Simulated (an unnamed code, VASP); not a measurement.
Two plane-wave programs on YN

```
Y N
1.0
     0.00000    2.67244    2.56988
     2.67244    0.00000    2.56988
     2.67244    2.67244    0.00000
Y N
1 1
Direct
  0.00000 0.00000 0.00000
  0.25000 0.25000 0.25000
```

Change from the starting cell: epitaxial_xy strain +1.5%.

Alike in both runs: task single point; functional PBE; k mesh 8 × 8 × 8; occupations fermi-dirac, width 0.02 eV; no spin polarisation.

|  | VASP | unnamed code |
| --- | --- | --- |
| version | VASP 6.6.1 | unnamed code |
| potentials or method | VASP PAW PBE potentials, release 64 (Y_sv, N) | plane waves, PAW |
| plane-wave cutoff (eV) | 520 | 420 |
| valence electrons in the cell | 16 | 16 |

VASP gave:

| Property | Result |
| --- | --- |
| gap on the k mesh at the Fermi level (eV) | 1.98 |
| pressure (GPa) | -0.1 |
| traceless stress, the component that is largest in VASP (GPa) | 0.65 |

**Question.** Estimate the unnamed code's values.

**Answer.** gap on the k mesh at the Fermi level (eV): 2.00; pressure (GPa): 0.1; traceless stress, the component that is largest in VASP (GPa): 0.64.

The functional is the same, so the differences come from potentials, cutoffs and numerics.
